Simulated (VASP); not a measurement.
A run of VASP 6.6.1 is set up as follows.

File INCAR:

```
SYSTEM = TePb
PREC = Accurate
ENCUT = 500
EDIFF = 1E-6
ISMEAR = 0
SIGMA = 0.02
LREAL = .FALSE.
LASPH = .TRUE.
NELM = 120
ALGO = Normal
ISIF = 2
LWAVE = .FALSE.
LCHARG = .FALSE.
GGA = PE
NBANDS = 17
GGA_COMPAT = .FALSE.
```

The input KPOINTS:

```
Automatic mesh
0
G
  8 8 8
  0 0 0
```

File POSCAR:

```
TePb
1.0
    0.0000000000      3.2310000000      3.2310000000
    3.2310000000      0.0000000000      3.2310000000
    3.2310000000      3.2310000000      0.0000000000
Te Pb
1 1
Direct
    0.5000000000      0.5000000000      0.5000000000
    0.0000000000      0.0000000000      0.0000000000
```

Potentials or basis: VASP PAW PBE potentials, release 64 (Te, Pb_d).

Launch:

```sh
$ cat potpaw_PBE.64/Te/POTCAR potpaw_PBE.64/Pb_d/POTCAR > POTCAR
$ mpirun -np 1 vasp_std > vasp.out
```

Problem. What does it give for the band gap on the k mesh?

Solution. 0.74 eV.

Problem. Predict the pressure.

Solution. 2.1 GPa.

Caveat: spin-orbit coupling is left out, which moves the levels of the heavy elements. A k mesh can miss the band edges.

Cost: the PBE single point behind this (2 atoms in its input) needed 30 s (wall time) on one MPI rank of Intel Xeon 8481C. The host was shared with other jobs.
